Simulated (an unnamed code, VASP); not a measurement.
Sn3O2 in VASP and in the unnamed code

```xyz
5
Lattice="3.2622 0.0000 0.0000 -1.6311 2.8252 0.0000 0.0000 0.0000 12.7445" Properties=species:S:1:pos:R:3 pbc="T T T"
Sn    0.0000    0.0000    0.0000
Sn    0.0000    1.8834    8.2350
Sn    1.6311    0.9417    4.5095
O     0.0000    1.8834    3.4726
O     1.6311    0.9417    9.2719
```

Alike in both runs: functional r2SCAN; k mesh 12 × 12 × 4; occupations gaussian, width 0.1 eV; no spin polarisation.

The unnamed code relaxed the structure, and its values are those at the end. VASP's run is a single point on that final structure, the one shown.

```csv
,VASP,unnamed code
version,VASP 6.6.1,unnamed code
potentials or method,"VASP PAW PBE potentials, release 64 (Sn_d, O)","scalar-relativistic, plane waves, PAW"
plane-wave cutoff (eV),520,500
valence electrons in the cell,54,54
```

The unnamed code gave:

```
gap on the k mesh at the Fermi level (eV) : none
pressure (GPa)                            : 0.0
rms of the force components (eV/Å)        : 0.003
```

**Question.** Estimate VASP's values.

**Answer.** gap on the k mesh at the Fermi level (eV): none; pressure (GPa): 0.3; rms of the force components (eV/Å): 0.056.

VASP's potentials were made for PBE, not for r2SCAN. A gap of «none» marks a metal or a gap that the smearing closes.

Cost of the runs:

- unnamed code: 6.8 min of wall time on 1 thread of an Intel Xeon Platinum 8259CL (Skylake/Cascade Lake), started by `dft run input.yaml --threads 1 --pin off --max-ram 2560MiB --backend cpu --events-out ev --progress --plain --runs-dir out`.

Each run was timed once on a host shared with other jobs, which can slow it. The unnamed code's time covers its whole relaxation, of 9 steps. The unnamed code was a development build.
